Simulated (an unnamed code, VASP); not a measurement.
## Two plane-wave programs on K2Ta3O8

```
CELL_PARAMETERS angstrom
3.99018 0.00000 0.00000
0.00000 3.99018 0.00000
0.00000 0.00000 22.98037
ATOMIC_POSITIONS crystal
Ta 0.00000 0.00000 0.32969
Ta 0.00000 0.00000 0.50000
Ta 0.00000 0.00000 0.67031
O 0.50000 0.00000 0.32084
O 0.00000 0.50000 0.32084
O 0.00000 0.00000 0.41037
O 0.50000 0.00000 0.50000
O 0.00000 0.50000 0.50000
O 0.00000 0.00000 0.58963
O 0.50000 0.00000 0.67916
O 0.00000 0.50000 0.67916
K 0.50000 0.50000 0.41237
K 0.50000 0.50000 0.58763
```

Alike in both runs: functional r2SCAN; k mesh 7 × 7 × 1; occupations gaussian, width 0.05 eV; no spin polarisation.

The unnamed code relaxed the structure, and its values are those at the end. VASP's run is a single point on that final structure, the one shown.

|  | VASP | unnamed code |
| --- | --- | --- |
| version | VASP 6.6.1 | unnamed code |
| potentials or method | VASP PAW PBE potentials, release 64 (Ta_pv, O, K_sv) | scalar-relativistic, plane waves, PAW |
| plane-wave cutoff (eV) | 520 | 500 |
| valence electrons in the cell | 99 | 105 |

The unnamed code gave:

```
gap on the k mesh at the Fermi level (eV)  : none
rms of the force components (eV/Å)         : 0.004
work function, face that differs most (eV) : 2.57
```

Estimate VASP's values.

gap on the k mesh at the Fermi level (eV): none; rms of the force components (eV/Å): 0.051; work function, face that differs most (eV): 2.58.

VASP's potentials were made for PBE, not for r2SCAN. A gap of «none» marks a metal or a gap that the smearing closes. VASP's potentials hold 99 valence electrons a cell and the unnamed code's 105, so a difference there can come from the potentials and not from the codes.

Neither program's run includes spin-orbit coupling.
